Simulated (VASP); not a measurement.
# Al2O (P4/mmm) in VASP: notebook

Al2O is run at these levels: PBE; tasks: relaxation of cell and atoms.

All numbers are computed with VASP 6.6.1; they aren't measurements. Logs are shortened: lines on timing, memory, paths and dates and some standing lists are left out, and cuts for length are marked.

**1. The cell of the first run**

Symmetry: P4/mmm, No. 123, tetragonal system. The conventional cell has a = 2.644 Å, b = 2.644 Å, c = 13.932 Å, α = 90.00°, β = 90.00°, γ = 90.00°. Within 2.7 Å of Al (site symmetry 4mm) lie 4 O at 1.98 Å and 4 Al at 2.64 Å. Within 3.5 Å of Al (site symmetry 4/mmm) lie 4 Al at 2.64 Å. Within 3.5 Å of Al (site symmetry 4/mmm) lie 12 Al at 2.64 to 2.94 Å and 2 O at 2.91 Å. O (site symmetry 4mm) has 4 Al at 1.98 Å and 4 O at 2.64 Å within 2.7 Å.

The cell was generated, and may not be a known phase.

**2. Relaxation of cell and atoms, PBE**

INCAR reads:

```
SYSTEM = Al2O
PREC = Accurate ; ENCUT = 910
EDIFF = 1E-7 ; ISMEAR = 0
SIGMA = 0.1 ; LREAL = .FALSE.
LASPH = .TRUE. ; NELM = 120
ALGO = Normal ; ISIF = 3
LWAVE = .FALSE. ; LCHARG = .FALSE.
GGA = PE ; IBRION = 2
NSW = 100 ; EDIFFG = -0.01
GGA_COMPAT = .FALSE. ; NELMIN = 4
```

KPOINTS reads:

```
Automatic mesh
0
G
  14 14 4
  0 0 0
```

POSCAR reads:

```
Al2O
1.0
    2.6437759260      0.0000000000      0.0000000000
    0.0000000000      2.6437759260      0.0000000000
    0.0000000000      0.0000000000     13.9322979363
Al O
4 2
Direct
    0.0000000000      0.0000000000      0.8375647446
    0.0000000000      0.0000000000      0.1624352554
    0.0000000000      0.0000000000      0.5000000000
    0.5000000000      0.5000000000      0.0000000000
    0.5000000000      0.5000000000      0.2087510211
    0.5000000000      0.5000000000      0.7912489789
```

Potentials or basis: VASP PAW PBE potentials, release 64 (Al, O_h).

Started as:

```console
$ cat potpaw_PBE.64/Al/POTCAR potpaw_PBE.64/O_h/POTCAR > POTCAR
$ mpirun -np 1 vasp_std > vasp.out
```

OUTCAR:

```text
SYSTEM = Al2O
   PREC = Accurate
   ENCUT = 910
   EDIFF = 1E-7
   ISMEAR = 0
   LREAL = .FALSE.
   LASPH = .TRUE.
   NELM = 120
   ISIF = 3
   GGA = PE
   IBRION = 2
   NSW = 100
   EDIFFG = -0.01
   NELMIN = 4

 ion  position               nearest neighbor table
   1  0.000  0.000  0.838-   6 1.98   6 1.98   6 1.98   6 1.98   4 2.94   4 2.94   4 2.94   4 2.94

   2  0.000  0.000  0.162-   5 1.98   5 1.98   5 1.98   5 1.98   4 2.94   4 2.94   4 2.94   4 2.94

   3  0.000  0.000  0.500-
   4  0.500  0.500  0.000-   1 2.94   2 2.94   1 2.94   2 2.94   1 2.94   2 2.94   1 2.94   2 2.94

   5  0.500  0.500  0.209-   2 1.98   2 1.98   2 1.98   2 1.98
   6  0.500  0.500  0.791-   1 1.98   1 1.98   1 1.98   1 1.98

  LATTYP: Found a simple tetragonal cell.
 ALAT       =     2.6437759260
 C/A-ratio  =     5.2698482497

  Lattice vectors:

 A1 = (   2.6437759260,   0.0000000000,   0.0000000000)
 A2 = (   0.0000000000,   2.6437759260,   0.0000000000)
 A3 = (   0.0000000000,   0.0000000000,  13.9322979363)

Analysis of symmetry for initial positions (statically):
=====================================================================
 Subroutine PRICEL returns:
 Original cell was already a primitive cell.

 Routine SETGRP: Setting up the symmetry group for a
 simple tetragonal supercell.

 Subroutine GETGRP returns: Found 16 space group operations
 (whereof 16 operations were pure point group operations)
 out of a pool of 16 trial point group operations.

The static configuration has the point symmetry D_4h.

Analysis of symmetry for dynamics (positions and initial velocities):
=====================================================================
 Subroutine PRICEL returns:
 Original cell was already a primitive cell.

 Routine SETGRP: Setting up the symmetry group for a
 simple tetragonal supercell.

 Subroutine GETGRP returns: Found 16 space group operations
 (whereof 16 operations were pure point group operations)
 out of a pool of 16 trial point group operations.

The dynamic configuration has the point symmetry D_4h.

 Subroutine INISYM returns: Found 16 space group operations
 (whereof 16 operations are pure point group operations),
 and found     1 'primitive' translations

----------------------------------------------------------------------------------------

                                     Primitive cell

  volume of cell :      97.3805

  direct lattice vectors                    reciprocal lattice vectors
     2.643775926  0.000000000  0.000000000     0.378246882  0.000000000  0.000000000
     0.000000000  2.643775926  0.000000000     0.000000000  0.378246882  0.000000000
     0.000000000  0.000000000 13.932297936     0.000000000  0.000000000  0.071775669

  length of vectors
     2.643775926  2.643775926 13.932297936     0.378246882  0.378246882  0.071775669

  position of ions in fractional coordinates (direct lattice)
     0.000000000  0.000000000  0.837564745
     0.000000000  0.000000000  0.162435255
     0.000000000  0.000000000  0.500000000
     0.500000000  0.500000000  0.000000000
     0.500000000  0.500000000  0.208751021
     0.500000000  0.500000000  0.791248979

  ion indices of the primitive-cell ions
   primitive index   ion index
                 1           1
                 2           2
                 3           3
                 4           4
                 5           5
                 6           6

----------------------------------------------------------------------------------------

 KPOINTS: Automatic mesh

Automatic generation of k-mesh.
 Grid dimensions read from file:
 generate k-points for:   14   14    4

 Generating k-lattice:

  Cartesian coordinates                     Fractional coordinates (reciprocal lattice)
     0.027017634  0.000000000  0.000000000     0.071428571  0.000000000  0.000000000
     0.000000000  0.027017634  0.000000000     0.000000000  0.071428571  0.000000000
     0.000000000  0.000000000  0.017943917     0.000000000  0.000000000  0.250000000

  Length of vectors
     0.027017634  0.027017634  0.017943917

  Shift w.r.t. Gamma in fractional coordinates (k-lattice)
     0.000000000  0.000000000  0.000000000

 Subroutine IBZKPT returns following result:
 ===========================================

 Found    108 irreducible k-points:

 Following reciprocal coordinates:
            Coordinates               Weight
  0.000000  0.000000  0.000000      1.000000
  0.071429  0.000000  0.000000      4.000000
  0.142857  0.000000  0.000000      4.000000
  0.214286  0.000000  0.000000      4.000000
  0.285714  0.000000  0.000000      4.000000
  0.357143  0.000000  0.000000      4.000000
[... 16 lines left out ...]
  0.285714  0.214286  0.000000      8.000000
  0.357143  0.214286  0.000000      8.000000
 [... further k-points ...]
   k-points           NKPTS =    108   k-points in BZ     NKDIM =    108   number of bands    NBANDS=     16
   number of dos      NEDOS =    301   number of ions     NIONS =      6
   total plane-waves  NPLWV = 109760
   dimension x,y,z NGX =    28 NGY =   28 NGZ =  140
   dimension x,y,z NGXF=    56 NGYF=   56 NGZF=  280
   ions per type =               4   2
   NGX,Y,Z   is equivalent  to a cutoff of  17.61, 17.61, 16.71 a.u.
   NGXF,Y,Z  is equivalent  to a cutoff of  35.21, 35.21, 33.41 a.u.
 SYSTEM =  Al2O
   PREC   = accura    normal or accurate (medium, high low for compatibility)
   ISTART =      0    job   : 0-new  1-cont  2-samecut
   ICHARG =      2    charge: 1-file 2-atom 10-const
   ISPIN  =      1    spin polarized calculation?
   LNONCOLLINEAR =      F non collinear calculations
   LSORBIT =      F    spin-orbit coupling
   LASPH  =      T    aspherical Exc in radial PAW
   ENCUT  =  910.0 eV  66.88 Ry    8.18 a.u.   6.50  6.50 34.27*2*pi/ulx,y,z
   NELM   =    120;   NELMIN=  4; NELMDL= -5     # of ELM steps
   EDIFF  = 0.1E-06   stopping-criterion for ELM
   LREAL  =      F    real-space projection
   EDIFFG = -.1E-01   stopping-criterion for IOM
   NSW    =    100    number of steps for IOM
   IBRION =      2    ionic relax: 0-MD 1-quasi-New 2-CG
   NFREE  =      1    steps in history (QN), initial steepest desc. (CG)
   ISIF   =      3    stress and relaxation
   ISYM   =      2    0-nonsym 1-usesym 2-fastsym
   POTIM  = 0.5000    time-step for ionic-motion
   TEBEG  =    0.0;   TEEND  =   0.0 temperature during run
   PSTRESS=    0.0 pullay stress
   NELECT =      24.0000    total number of electrons
   NUPDOWN=      -1.0000    fix difference up-down
   EMIN   =  10.00;   EMAX   =-10.00  energy-range for DOS
   EFERMI =   0.00;   METHOD = LEGACY
   ISMEAR =     0;   SIGMA  =   0.10  broadening in eV -4-tet -1-fermi 0-gaus
   EFERMI_NEDOS =   21; number of points for ismear=-14 and -15
   IALGO  =     38    algorithm
   IMIX   =      4    mixing-type and parameters
     AMIX     =   0.40;   BMIX     =  1.00
     AMIX_MAG =   1.60;   BMIX_MAG =  1.00
  volume/ion in A,a.u.               =      16.23       109.53
  Fermi-wavevector in a.u.,A,eV,Ry     =   1.026411  1.939635 14.333999  1.053519
  Thomas-Fermi vector in A             =   2.160302
   LORBIT       =      0    0 simple, 1 ext, 2 COOP (PROOUT), +10 PAW based schemes
   GGA     = PE    functional components
   LHFCALC =     F    Hartree Fock is set to
   AEXX    =    0.0000 exact exchange contribution
   IVDW    =     0    specifies the selected vdW correction
   LEPSILON=     F    determine dielectric tensor
   LRPA    =     F    only Hartree local field effects (RPA)
 conjugate gradient relaxation of ions
 non-spin polarized calculation
 Gauss-broadening in eV      SIGMA  =   0.10
  energy-cutoff  :      910.00
  volume of cell :       97.38
 maximum number of plane-waves:      6129
 NGX is ok and might be reduce to    28

--------------------------------------- Ionic step        1  -------------------------------------------

 number of electron      23.9999993 magnetization

 Free energy of the ion-electron system (eV)
  ---------------------------------------------------
  ext. energy  EPLUGINS =         0.00000000
  ---------------------------------------------------
  free energy    TOTEN  =       -31.17000778 eV

  energy without entropy =      -31.16425193  energy(sigma->0) =      -31.16712985

------------------------ aborting loop because EDIFF is reached ----------------------------------------

  FORCE on cell =-STRESS in cart. coord.  units (eV):
  Direction    XX          YY          ZZ          XY          YZ          ZX
  --------------------------------------------------------------------------------------
  -------------------------------------------------------------------------------------
  Total       -0.6817635     -0.6817635      0.4211226      0.0000000      0.0000000      0.0000000
  in kB      -11.2168856    -11.2168856      6.9286256      0.0000000      0.0000000      0.0000000
  external PRESSURE =      -5.1683818 kB  Pullay stress =       0.0000000 kB
[... 185 lines left out ...]
  energy  without entropy=      -31.1730684296  energy(sigma->0) =      -31.17593265

--------------------------------------- Ionic step        6  -------------------------------------------

 number of electron      23.9999995 magnetization

 Free energy of the ion-electron system (eV)
  ---------------------------------------------------
  ext. energy  EPLUGINS =         0.00000000
  ---------------------------------------------------
  free energy    TOTEN  =       -31.17883736 eV

  energy without entropy =      -31.17306895  energy(sigma->0) =      -31.17595316

 E-fermi :   5.9445     XC(G=0):  -9.0990

 val. band max:        5.8851403719   @ k =   0.2857   0.0714   0.0000
 cond. band min:       5.9682310674   @ k =   0.0000   0.0000   0.0000
 fundamental gap:      0.0830906955
 Fermi energy:         5.9444537527

 k-point     1 :       0.0000    0.0000    0.0000
  band No.  band energies     occupation
      1     -16.2805      2.00000
      2     -16.2768      2.00000
      3      -4.6002      2.00000
      4      -2.6930      2.00000
      5      -2.2154      2.00000
      6      -0.2931      2.00000
[... 8 lines left out ...]
     15       9.4874      0.00000
     16      11.1238      0.00000
[... 420 lines left out ...]
  band No.  band energies     occupation
      1     -15.0158      2.00000
      2     -15.0144      2.00000
      3      -3.4177      2.00000
      4      -3.3392      2.00000
      5      -1.4256      2.00000
      6      -1.0716      2.00000
[... 8 lines left out ...]
     15       8.5663      0.00000
     16       9.5338      0.00000

 [... further k-points ...]

------------------------ aborting loop because EDIFF is reached ----------------------------------------

  FORCE on cell =-STRESS in cart. coord.  units (eV):
  Direction    XX          YY          ZZ          XY          YZ          ZX
  --------------------------------------------------------------------------------------
  -------------------------------------------------------------------------------------
  Total       -0.0023348     -0.0023348     -0.0047962      0.0000000      0.0000000     -0.0000000
  in kB       -0.0383467     -0.0383467     -0.0787739      0.0000000      0.0000000     -0.0000000
  external PRESSURE =      -0.0518224 kB  Pullay stress =       0.0000000 kB
[... 21 lines left out ...]
  FREE ENERGIE OF THE ION-ELECTRON SYSTEM (eV)
  ---------------------------------------------------
  free  energy   TOTEN  =       -31.1788373596 eV

  energy  without entropy=      -31.1730689515  energy(sigma->0) =      -31.17595316

 reached required accuracy - stopping structural energy minimisation
```

Wall time 28 min (1 thread of Intel Xeon Platinum 8259CL at 2.50GHz (Skylake/Cascade Lake), shared host); peak memory 0.57 GiB.

Results:

```yaml
Free_energy: -31.1788 eV
Relaxed_volume: 16.26 Å³/atom
Relaxed_cell: a = 2.636 Å, b = 2.636 Å, c = 14.040 Å, α = 90.00°, β = 90.00°, γ = 90.00°
Space_group_after_relaxing_to_0.1_Å: P4/mmm (No. 123)
Energy_gained_by_relaxing: 1.5 meV/atom
Ionic_steps: 6
Pressure_after_relaxing: 0.0 GPa
Band_gap_on_the_k_mesh: zero (bands 12 and 13 overlap by 2.48 eV)
```

Step by step:
| step | energy change (eV) | largest force (eV/Å) | pressure (GPa) | volume (Å³) |
| --- | --- | --- | --- | --- |
| 1 | 0.0000 | 0.2629 | -0.52 | 97.38 |
| 2 | -0.0065 | 0.0423 | 0.80 | 96.64 |
| 3 | -0.0070 | 0.0733 | 0.53 | 96.79 |
| 4 | -0.0087 | 0.0163 | 0.10 | 97.39 |
| 5 | -0.0088 | 0.0192 | 0.00 | 97.53 |
| 6 | -0.0088 | 0.0016 | -0.01 | 97.55 |

Final structure:
```cif
data_structure
_symmetry_space_group_name_H-M 'P 1'
_symmetry_Int_Tables_number 1
_cell_length_a 2.6359
_cell_length_b 2.6359
_cell_length_c 14.0397
_cell_angle_alpha 90.000
_cell_angle_beta 90.000
_cell_angle_gamma 90.000
_cell_volume 97.55
loop_
_atom_site_label
_atom_site_type_symbol
_atom_site_fract_x
_atom_site_fract_y
_atom_site_fract_z
_atom_site_occupancy
Al1 Al 0.00000 0.00000 0.83637 1
Al2 Al 0.00000 0.00000 0.16363 1
Al3 Al 0.00000 0.00000 0.50000 1
Al4 Al 0.50000 0.50000 0.00000 1
O1 O 0.50000 0.50000 0.20835 1
O2 O 0.50000 0.50000 0.79165 1
```

**3. Relaxation of cell and atoms, PBE**

This run uses another cell than the first one, of 11.57 Å³/atom.

INCAR reads:

```
  PREC = Accurate
  ENCUT = 1340
  EDIFF = 1E-7
  ISMEAR = 0
  SIGMA = 0.1
  LREAL = False
  LASPH = True
  NELM = 120
  ALGO = Normal
  ISIF = 3
  LWAVE = False
  LCHARG = False
  GGA = PE
  IBRION = 2
  NSW = 90
  EDIFFG = -0.04
  GGA_COMPAT = False
  NELMIN = 4
```

KPOINTS reads:

```
regular mesh
0
Gamma
  6 6 2
```

POSCAR reads:

```
Al2O
1.0
    2.8562080800      0.0000000000      0.0000000000
    0.0000000000      2.8562080800      0.0000000000
    0.0000000000      0.0000000000      8.5074697300
Al O
4 2
Direct
    0.0000000000      0.0000000000      0.8261659700
    0.0000000000      0.0000000000      0.1738340300
    0.0000000000      0.0000000000      0.5000000000
    0.5000000000      0.5000000000      0.0000000000
    0.5000000000      0.5000000000      0.3319490000
    0.5000000000      0.5000000000      0.6680510000
```

Potentials or basis: VASP PAW PBE potentials, release 64 (Al, O_h).

Started as:

```console
$ cat potpaw_PBE.64/Al/POTCAR potpaw_PBE.64/O_h/POTCAR > POTCAR
$ mpirun -np 1 vasp_std > vasp.out
```

Run time: 40 min. Hardware: 1 thread of Intel Xeon Platinum 8375C at 2.90GHz (Ice Lake), shared host; peak memory 0.45 GiB.

It converged, with:

```
Free energy                           : -31.1355 eV
Relaxed volume                        : 13.72 Å³/atom
Relaxed cell                          : a = 2.728 Å, b = 2.728 Å, c = 11.068 Å, α = 90.00°, β = 90.00°, γ = 90.00°
Space group after relaxing (to 0.1 Å) : P4/mmm (No. 123)
Energy gained by relaxing             : 801.5 meV/atom
Ionic steps                           : 42
Pressure after relaxing               : 0.2 GPa
Largest force after relaxing          : 0.027 eV/Å
Band gap on the k mesh                : zero (bands 12 and 13 overlap by 3.00 eV)
```

Forces on the atoms (eV/Å):
```
Al   0.000  0.000  0.009
Al   0.000  0.000 -0.009
Al   0.000  0.000  0.000
Al   0.000  0.000  0.000
O    0.000  0.000  0.027
O    0.000  0.000 -0.027
```

Stress tensor (GPa, compression positive):
```
 0.37  0.00  0.00
 0.00  0.37  0.00
 0.00  0.00 -0.25
```

Step by step:
| step | energy change (eV) | largest force (eV/Å) | pressure (GPa) | volume (Å³) |
| --- | --- | --- | --- | --- |
| 1 | 0.0000 | 2.6360 | 12.89 | 69.40 |
| 3 | -1.1594 | 1.5812 | -7.90 | 81.83 |
| 5 | -1.9914 | 2.1799 | 7.98 | 72.33 |
| 7 | -2.5370 | 1.5931 | 6.35 | 73.86 |
| 9 | -3.1193 | 1.3677 | 5.26 | 77.13 |
| 11 | -3.7391 | 0.4062 | -6.89 | 94.29 |
| 13 | -3.8810 | 0.3627 | -1.11 | 88.52 |
| 15 | -3.9328 | 0.2082 | 0.32 | 87.12 |
| 17 | -4.0903 | 1.1371 | 5.19 | 80.86 |
| 19 | -4.1771 | 1.4333 | 8.22 | 78.32 |
| 21 | -4.3502 | 1.0356 | 12.46 | 73.95 |
| 23 | -4.3787 | 0.7229 | 12.34 | 73.71 |
| 25 | -4.4516 | 0.7015 | 10.46 | 74.65 |
| 27 | -4.6573 | 0.5544 | 3.32 | 78.99 |
| 29 | -4.6981 | 0.4184 | -0.94 | 82.38 |
| 31 | -4.7069 | 0.4169 | -0.69 | 82.18 |
| 33 | -4.7625 | 0.2789 | -0.14 | 81.98 |
| 35 | -4.7745 | 0.2544 | 0.37 | 81.79 |
| 37 | -4.7925 | 0.2205 | -0.80 | 82.83 |
| 39 | -4.7955 | 0.2105 | -1.50 | 83.50 |
| 41 | -4.8081 | 0.0635 | -0.20 | 82.59 |
| 42 | -4.8087 | 0.0274 | 0.17 | 82.35 |

Final structure:
```xyz
6
Lattice="2.7277 0.0000 0.0000 0.0000 2.7277 0.0000 0.0000 0.0000 11.0677" Properties=species:S:1:pos:R:3 pbc="T T T"
Al    0.0000    2.7277    8.0747
Al    0.0000    0.0000    2.9930
Al    0.0000    0.0000    5.5338
Al    1.3638    1.3638    0.0000
O     1.3638    1.3638    2.3438
O     1.3638    1.3638    8.7239
```

Levels at points of the mesh, in eV from the Fermi level:
```tsv
k point	band 8	band 9	band 10	band 11	band 12	band 13	band 14	band 15	band 16
(0.00, 0.00, 0.00)	-5.70	-5.70	-5.47	-4.55	-0.63	-0.10	3.07	3.69	6.06
(0.50, 0.00, 0.00)	-5.28	-4.64	-3.31	-3.21	-2.17	-1.97	0.75	2.90	2.96
(0.50, 0.50, 0.00)	-5.85	-1.02	-0.21	-0.17	-0.17	0.45	0.45	0.96	2.83
(0.00, 0.00, 0.50)	-5.70	-5.70	-5.70	-3.32	-1.96	1.25	2.00	4.32	6.20
(0.50, 0.00, 0.50)	-5.28	-4.54	-3.55	-2.96	-2.48	-1.81	1.33	2.04	2.92
(0.50, 0.50, 0.50)	-5.86	-0.94	-0.45	0.06	0.06	0.13	0.13	1.73	1.87
```

Caveat: the k points lie up to 0.38 Å⁻¹ apart in the final cell, too coarse for converged energies and pressures of a metal; the volume moved by over 15 % at a fixed basis, so the end points are rough.

The gap in the log of VASP goes by the Fermi energy; the results here count the filled bands.